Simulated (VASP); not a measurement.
# NiO in VASP: further runs, part 2 of 2

VASP 6.6.1. Earlier steps stand in the parts before.

## (3) Electric field gradients, PBE, collinear spin, ferromagnetic start (8.60 Å³/atom)

This run uses another cell than the first one, of 8.60 Å³/atom.

Input file INCAR:

```
SYSTEM = NiO
PREC     = Accurate       ! precision mode
ENCUT    = 520            ! plane-wave cutoff, eV
EDIFF    = 1E-8           ! SCF threshold, eV
ISMEAR   = -1             ! smearing method
SIGMA    = 0.03           ! smearing width, eV
LREAL    = .False.        ! projectors in reciprocal space
LASPH    = .True.         ! aspherical terms in the spheres
NELM     = 150            ! most SCF steps
ALGO     = Normal         ! electronic algorithm
ISIF     = 2              ! what is computed and relaxed
LWAVE    = .False.        ! write WAVECAR
LCHARG   = .False.        ! write CHGCAR
ISPIN    = 2              ! spin polarisation
MAGMOM   = 1.5 0          ! initial moments
LORBIT   = 11             ! projections on sites
LMAXMIX  = 4              ! l up to which the mixer works
GGA      = PE             ! functional
LEFG     = .True.       
NBANDS   = 19             ! bands
```

Input file KPOINTS:

```
regular mesh
0
Gamma
  17 17 17
  0 0 0
```

Input file POSCAR:

```
NiO
1.0
    0.0000000000      2.0486182250      2.0486182250
    2.0486182250      0.0000000000      2.0486182250
    2.0486182250      2.0486182250      0.0000000000
Ni O
1 1
Direct
    0.0000000000      0.0000000000      0.0000000000
    0.5000000000      0.5000000000      0.5000000000
```

Potentials or basis: VASP PAW PBE potentials, release 64 (Ni, O).

Run with:

```bash
> cat potpaw_PBE.64/Ni/POTCAR potpaw_PBE.64/O/POTCAR > POTCAR
> mpirun -np 1 vasp_std > vasp.out
```

OUTCAR:

```text
SYSTEM = NiO
   PREC = Accurate
   ENCUT = 520
   EDIFF = 1E-8
   ISMEAR = -1
   LREAL = .False.
   LASPH = .True.
   NELM = 150
   ISIF = 2
   ISPIN = 2
   LORBIT = 11
   GGA = PE

 ion  position               nearest neighbor table
   1  0.000  0.000  0.000-   2 2.05   2 2.05   2 2.05   2 2.05   2 2.05   2 2.05
   2  0.500  0.500  0.500-   1 2.05   1 2.05   1 2.05   1 2.05   1 2.05   1 2.05

  LATTYP: Found a face centered cubic cell.
 ALAT       =     4.0972364500

  Lattice vectors:

 A1 = (   0.0000000000,   2.0486182250,   2.0486182250)
 A2 = (   2.0486182250,   0.0000000000,   2.0486182250)
 A3 = (   2.0486182250,   2.0486182250,   0.0000000000)

[... 1298 lines left out ...]

 Electric field gradients after diagonalization (V/A^2)
 (convention: |V_zz| > |V_xx| > |V_yy|)
----------------------------------------------------------------------
 ion       V_xx      V_yy      V_zz     asymmetry (V_yy - V_xx)/ V_zz
----------------------------------------------------------------------
   1      -0.000    -0.000     0.000       0.000
   2       0.000     0.000    -0.001       0.000
----------------------------------------------------------------------

           NMR quadrupolar parameters

 Cq : quadrupolar parameter    Cq=e*Q*V_zz/h
 eta: asymmetry parameters     (V_yy - V_xx)/ V_zz
 Q  : nuclear electric quadrupole moment in mb (millibarn)
----------------------------------------------------------------------
 ion       Cq(MHz)       eta       Q (mb)
----------------------------------------------------------------------
   1       0.000       0.000       1.000
   2      -0.000       0.000       1.000
----------------------------------------------------------------------

 total charge

# of ion       s       p       d       tot
------------------------------------------
    1        0.350   0.449   8.311   9.111
    2        1.559   3.443   0.000   5.002
--------------------------------------------------
tot          1.909   3.892   8.311  14.113

 magnetization (x)

# of ion       s       p       d       tot
------------------------------------------
    1        0.012   0.015   1.224   1.251
    2        0.028   0.187   0.000   0.215
--------------------------------------------------
tot          0.040   0.202   1.224   1.466
```

OSZICAR:

```text
N       E                     dE             d eps       ncg     rms          rms(c)
DAV:   1     0.845345108189E+02    0.84535E+02   -0.70525E+03 13499   0.105E+03
DAV:   2    -0.850798804898E+01   -0.93042E+02   -0.81219E+02 12952   0.239E+02
[... 11 lines left out ...]
DAV:  14    -0.114065633705E+02    0.17352E-05   -0.46272E-06 16199   0.352E-02    0.618E-03
DAV:  15    -0.114065633521E+02    0.18433E-07   -0.95981E-07 17691   0.114E-02    0.995E-04
DAV:  16    -0.114065632764E+02    0.75631E-07   -0.58802E-08 15459   0.503E-03    0.145E-03
DAV:  17    -0.114065632386E+02    0.37871E-07   -0.17750E-08 10832   0.343E-03    0.197E-04
DAV:  18    -0.114065632254E+02    0.13212E-07   -0.39585E-09  6790   0.734E-04    0.142E-04
DAV:  19    -0.114065632253E+02    0.16826E-10   -0.11378E-09  6618   0.686E-04
   1 F= -.11406563E+02 E0= -.11404611E+02  d E =-.390455E-02  mag=     1.5019
```

Run time: 55 s. Hardware: 1 thread of Intel Xeon 6975P-C (Granite Rapids), shared host; peak memory 0.2 GiB.

What came out:

```
Free energy                                           : -11.4066 eV
Pressure                                              : 16.5 GPa
Net moment                                            : 1.50 μB per cell
Site moments                                          : Ni +1.25; O +0.21 μB
Largest electric field gradient by atom               : under 0.05 V/Å² on every atom
Valence electrons inside the program's atomic spheres : Ni 9.11; O 5.00
```

Levels at points of the mesh, in eV from the Fermi level:
Spin up:
```
           k point  band 5  band 6  band 7  band 8  band 9  band 10  band 11  band 12  band 13  band 14
(0.00, 0.00, 0.00)   -3.07   -3.07   -2.73   -2.73   -2.73     1.81    17.96    19.33    19.33    19.33
```
Spin down:
```
           k point  band 4  band 5  band 6  band 7  band 8  band 9  band 10  band 11
(0.00, 0.00, 0.00)   -2.93   -2.03   -2.03   -2.03   -0.88   -0.88     2.11    17.92
```

Caveat: the cell stands under pressure; a cell with one magnetic atom can't hold antiferromagnetic order, which such compounds often take; semilocal functionals often make such compounds metallic where correlation or magnetic order opens a gap, which also shifts bond lengths. With open d or f shells a metallic result of PBE can be an artefact of self-interaction; +U or a hybrid may open a gap.

## (4) Electric field gradients, PBE, collinear spin, ferromagnetic start (8.60 Å³/atom)

This run uses another cell than the first one, of 8.60 Å³/atom.

Input file INCAR:

```
ALGO = Normal
EDIFF = 1E-8
ENCUT = 520
GGA = PE
ISIF = 2
ISMEAR = -1
ISPIN = 2
LASPH = T
LCHARG = F
LEFG = T
LMAXMIX = 4
LORBIT = 11
LREAL = F
LWAVE = F
MAGMOM = 1.5 0
NBANDS = 19
NELM = 150
PREC = Accurate
SIGMA = 0.03
```

Input file KPOINTS:

```
k-points
0
Gamma
  17 17 17
```

POSCAR is that of step 3.

Potentials or basis: VASP PAW PBE potentials, release 64 (Ni, O).

Run with:

```bash
> cat potpaw_PBE.64/Ni/POTCAR potpaw_PBE.64/O/POTCAR > POTCAR
> mpirun -np 1 vasp_std > vasp.out
```

OUTCAR:

```text
EDIFF = 1E-8
   ENCUT = 520
   GGA = PE
   ISIF = 2
   ISMEAR = -1
   ISPIN = 2
   LASPH = T
   LORBIT = 11
   LREAL = F
   NELM = 150
   PREC = Accurate

 ion  position               nearest neighbor table
   1  0.000  0.000  0.000-   2 2.05   2 2.05   2 2.05   2 2.05   2 2.05   2 2.05
   2  0.500  0.500  0.500-   1 2.05   1 2.05   1 2.05   1 2.05   1 2.05   1 2.05

  LATTYP: Found a face centered cubic cell.
 ALAT       =     4.0972364500

  Lattice vectors:

 A1 = (   0.0000000000,   2.0486182250,   2.0486182250)
 A2 = (   2.0486182250,   0.0000000000,   2.0486182250)
 A3 = (   2.0486182250,   2.0486182250,   0.0000000000)

Analysis of symmetry for initial positions (statically):
=====================================================================
 Subroutine PRICEL returns:
 Original cell was already a primitive cell.

[... 1277 lines left out ...]
 -----------------------------------------------------------------------------------
    total drift:                                0.000000     -0.000000     -0.000000

  FREE ENERGIE OF THE ION-ELECTRON SYSTEM (eV)
  ---------------------------------------------------
  free  energy   TOTEN  =       -11.4065632253 eV

  energy  without entropy=      -11.4026586791  energy(sigma->0) =      -11.40461095

 Electric field gradients (V/A^2)
---------------------------------------------------------------------
 ion       V_xx      V_yy      V_zz      V_xy      V_xz      V_yz
---------------------------------------------------------------------
   1      -0.000    -0.000     0.000     0.000     0.000     0.000
   2      -0.000    -0.000    -0.000    -0.000    -0.000    -0.000
---------------------------------------------------------------------

 Electric field gradients after diagonalization (V/A^2)
 (convention: |V_zz| > |V_xx| > |V_yy|)
----------------------------------------------------------------------
 ion       V_xx      V_yy      V_zz     asymmetry (V_yy - V_xx)/ V_zz
----------------------------------------------------------------------
   1      -0.000    -0.000     0.000       0.000
   2       0.000     0.000    -0.001       0.000
----------------------------------------------------------------------

           NMR quadrupolar parameters

 Cq : quadrupolar parameter    Cq=e*Q*V_zz/h
 eta: asymmetry parameters     (V_yy - V_xx)/ V_zz
 Q  : nuclear electric quadrupole moment in mb (millibarn)
----------------------------------------------------------------------
 ion       Cq(MHz)       eta       Q (mb)
----------------------------------------------------------------------
   1       0.000       0.000       1.000
   2      -0.000       0.000       1.000
----------------------------------------------------------------------

 total charge

# of ion       s       p       d       tot
------------------------------------------
    1        0.350   0.449   8.311   9.111
    2        1.559   3.443   0.000   5.002
--------------------------------------------------
tot          1.909   3.892   8.311  14.113

 magnetization (x)

# of ion       s       p       d       tot
------------------------------------------
    1        0.012   0.015   1.224   1.251
    2        0.028   0.187   0.000   0.215
--------------------------------------------------
tot          0.040   0.202   1.224   1.466
```

OSZICAR:

```text
N       E                     dE             d eps       ncg     rms          rms(c)
DAV:   1     0.845345108189E+02    0.84535E+02   -0.70525E+03 13499   0.105E+03
DAV:   2    -0.850798804898E+01   -0.93042E+02   -0.81219E+02 12952   0.239E+02
[... 11 lines left out ...]
DAV:  14    -0.114065633705E+02    0.17352E-05   -0.46272E-06 16199   0.352E-02    0.618E-03
DAV:  15    -0.114065633521E+02    0.18433E-07   -0.95981E-07 17691   0.114E-02    0.995E-04
DAV:  16    -0.114065632764E+02    0.75631E-07   -0.58802E-08 15459   0.503E-03    0.145E-03
DAV:  17    -0.114065632386E+02    0.37871E-07   -0.17750E-08 10832   0.343E-03    0.197E-04
DAV:  18    -0.114065632254E+02    0.13212E-07   -0.39585E-09  6790   0.734E-04    0.142E-04
DAV:  19    -0.114065632253E+02    0.16826E-10   -0.11378E-09  6618   0.686E-04
   1 F= -.11406563E+02 E0= -.11404611E+02  d E =-.390455E-02  mag=     1.5019
```

Run time: 53 s. Hardware: 1 thread of Intel Xeon 6975P-C (Granite Rapids), shared host; peak memory 0.21 GiB.

Results:

* Free energy: -11.4066 eV
* Pressure: 16.5 GPa
* Net moment: 1.50 μB per cell
* Site moments: Ni +1.25; O +0.21 μB
* Largest electric field gradient by atom: under 0.05 V/Å² on every atom
* Valence electrons inside the program's atomic spheres: Ni 9.11; O 5.00

Caveat: the cell stands under pressure; a cell with one magnetic atom can't hold antiferromagnetic order, which such compounds often take; semilocal functionals often make such compounds metallic where correlation or magnetic order opens a gap, which also shifts bond lengths. With open d or f shells a metallic result of PBE can be an artefact of self-interaction; +U or a hybrid may open a gap.

## (5) Electric field gradients, PBE, collinear spin, ferromagnetic start (8.78 Å³/atom)

This run uses another cell than the first one, of 8.78 Å³/atom.

Input file INCAR:

```
SYSTEM = NiO
ALGO = Normal
EDIFF = 1E-8
ENCUT = 520
GGA = PE
ISIF = 2
ISMEAR = -1
ISPIN = 2
LASPH = .TRUE.
LCHARG = .FALSE.
LEFG = .TRUE.
LMAXMIX = 4
LORBIT = 11
LREAL = .FALSE.
LWAVE = .FALSE.
MAGMOM = 1.5 0
NBANDS = 19
NELM = 150
PREC = Accurate
SIGMA = 0.03
```

Input file KPOINTS:

```
k-points
0
G
  17 17 17
  0 0 0
```

Input file POSCAR:

```
NiO
1.0
    0.0000000000      2.0630455893      2.0630455893
    2.0630455893      0.0000000000      2.0630455893
    2.0630455893      2.0630455893      0.0000000000
Ni O
1 1
Direct
    0.0000000000      0.0000000000      0.0000000000
    0.5000000000      0.5000000000      0.5000000000
```

Potentials or basis: VASP PAW PBE potentials, release 64 (Ni, O).

Run with:

```bash
> cat potpaw_PBE.64/Ni/POTCAR potpaw_PBE.64/O/POTCAR > POTCAR
> mpirun -np 1 vasp_std > vasp.out
```

OUTCAR:

```text
SYSTEM = NiO
   EDIFF = 1E-8
   ENCUT = 520
   GGA = PE
   ISIF = 2
   ISMEAR = -1
   ISPIN = 2
   LASPH = .TRUE.
   LORBIT = 11
   LREAL = .FALSE.
   NELM = 150
   PREC = Accurate

 ion  position               nearest neighbor table
   1  0.000  0.000  0.000-   2 2.06   2 2.06   2 2.06   2 2.06   2 2.06   2 2.06
   2  0.500  0.500  0.500-   1 2.06   1 2.06   1 2.06   1 2.06   1 2.06   1 2.06

  LATTYP: Found a face centered cubic cell.
 ALAT       =     4.1260911786

  Lattice vectors:

 A1 = (   0.0000000000,   2.0630455893,   2.0630455893)
 A2 = (   2.0630455893,   0.0000000000,   2.0630455893)
 A3 = (   2.0630455893,   2.0630455893,   0.0000000000)

Analysis of symmetry for initial positions (statically):
=====================================================================
 Subroutine PRICEL returns:
 Original cell was already a primitive cell.

 Routine SETGRP: Setting up the symmetry group for a
 face centered cubic supercell.

 Subroutine GETGRP returns: Found 48 space group operations
 (whereof 48 operations were pure point group operations)
 out of a pool of 48 trial point group operations.

[... 1271 lines left out ...]
    total drift:                                0.000000     -0.000000     -0.000000

  FREE ENERGIE OF THE ION-ELECTRON SYSTEM (eV)
  ---------------------------------------------------
  free  energy   TOTEN  =       -11.4393171179 eV

  energy  without entropy=      -11.4353362034  energy(sigma->0) =      -11.43732666

 Electric field gradients (V/A^2)
---------------------------------------------------------------------
 ion       V_xx      V_yy      V_zz      V_xy      V_xz      V_yz
---------------------------------------------------------------------
   1      -0.000     0.000    -0.000    -0.001    -0.001    -0.001
   2      -0.000     0.000     0.000    -0.001    -0.001    -0.001
---------------------------------------------------------------------

 Electric field gradients after diagonalization (V/A^2)
 (convention: |V_zz| > |V_xx| > |V_yy|)
----------------------------------------------------------------------
 ion       V_xx      V_yy      V_zz     asymmetry (V_yy - V_xx)/ V_zz
----------------------------------------------------------------------
   1       0.001     0.001    -0.002       0.000
   2       0.001     0.001    -0.002       0.000
----------------------------------------------------------------------

           NMR quadrupolar parameters

 Cq : quadrupolar parameter    Cq=e*Q*V_zz/h
 eta: asymmetry parameters     (V_yy - V_xx)/ V_zz
 Q  : nuclear electric quadrupole moment in mb (millibarn)
----------------------------------------------------------------------
 ion       Cq(MHz)       eta       Q (mb)
----------------------------------------------------------------------
   1      -0.000       0.000       1.000
   2      -0.000       0.000       1.000
----------------------------------------------------------------------

 total charge

# of ion       s       p       d       tot
------------------------------------------
    1        0.343   0.433   8.287   9.063
    2        1.558   3.436   0.000   4.994
--------------------------------------------------
tot          1.901   3.868   8.287  14.057

 magnetization (x)

# of ion       s       p       d       tot
------------------------------------------
    1        0.012   0.016   1.293   1.320
    2        0.028   0.203   0.000   0.232
--------------------------------------------------
tot          0.040   0.219   1.293   1.552
```

OSZICAR:

```text
N       E                     dE             d eps       ncg     rms          rms(c)
DAV:   1     0.853992401551E+02    0.85399E+02   -0.70159E+03 13349   0.105E+03
DAV:   2    -0.847995324044E+01   -0.93879E+02   -0.81755E+02 13011   0.238E+02
[... 10 lines left out ...]
DAV:  13    -0.114393195880E+02   -0.14015E-04   -0.30470E-05 14456   0.635E-02    0.232E-02
DAV:  14    -0.114393174818E+02    0.21062E-05   -0.46415E-06 16926   0.502E-02    0.886E-03
DAV:  15    -0.114393172478E+02    0.23403E-06   -0.19872E-06 18368   0.208E-02    0.131E-03
DAV:  16    -0.114393171720E+02    0.75751E-07   -0.16395E-07 17122   0.733E-03    0.127E-03
DAV:  17    -0.114393171285E+02    0.43487E-07   -0.22325E-08 11485   0.369E-03    0.264E-04
DAV:  18    -0.114393171175E+02    0.10989E-07   -0.48846E-09  6957   0.838E-04    0.114E-04
DAV:  19    -0.114393171179E+02   -0.37699E-09   -0.12341E-09  6567   0.551E-04
   1 F= -.11439317E+02 E0= -.11437327E+02  d E =-.398091E-02  mag=     1.5900
```

Run time: 51 s. Hardware: 1 thread of Intel Xeon 6975P-C (Granite Rapids), shared host; peak memory 0.21 GiB.

Results:

| Item | Value |
| --- | --- |
| Free energy | -11.4393 eV |
| Pressure | 11.9 GPa |
| Net moment | 1.59 μB per cell |
| Site moments | Ni +1.32; O +0.23 μB |
| Largest electric field gradient by atom | under 0.05 V/Å² on every atom |
| Valence electrons inside the program's atomic spheres | Ni 9.06; O 4.99 |

Levels at points of the mesh, in eV from the Fermi level:
Spin up:
```
           k point  band 5  band 6  band 7  band 8  band 9  band 10  band 11  band 12  band 13  band 14
(0.00, 0.00, 0.00)   -3.09   -3.09   -2.71   -2.71   -2.71     1.70    17.92    19.17    19.17    19.17
```
Spin down:
| k point | band 4 | band 5 | band 6 | band 7 | band 8 | band 9 | band 10 | band 11 |
| --- | --- | --- | --- | --- | --- | --- | --- | --- |
| (0.00, 0.00, 0.00) | -2.77 | -1.96 | -1.96 | -1.96 | -0.78 | -0.78 | 2.02 | 17.87 |

Caveat: the cell stands under pressure; a cell with one magnetic atom can't hold antiferromagnetic order, which such compounds often take; semilocal functionals often make such compounds metallic where correlation or magnetic order opens a gap, which also shifts bond lengths. With open d or f shells a metallic result of PBE can be an artefact of self-interaction; +U or a hybrid may open a gap.

## (6) The runs side by side

| cell | gap on the mesh (eV) | pressure (GPa) | moment (μB) |
| --- | --- | --- | --- |
| a = 3.002, b = 3.002, c = 2.958 Å, angles 60.5, 60.5, 59.0°, 2 atoms | none | -1.1 | 1.78 |
| a = 2.897 Å, angles 60.0°, 2 atoms | none | 16.5 | 1.50 |
| a = 2.918 Å, angles 60.0°, 2 atoms | none | 11.9 | 1.59 |

Alike in all rows: task electric field gradients; level PBE; potentials or basis VASP PAW PBE potentials, release 64 (Ni, O); spin collinear, ferromagnetic start; k mesh 17 × 17 × 17; cutoff (eV) 520; smearing fermi-dirac 0.03 eV.

Caveats: a cell with one magnetic atom can't hold antiferromagnetic order, which such compounds often take; semilocal functionals often make such compounds metallic where correlation or magnetic order opens a gap, which also shifts bond lengths; the cell stands under pressure (at least some runs).

Total energies depend on the potentials used, so only differences within one code and one set of settings carry meaning.
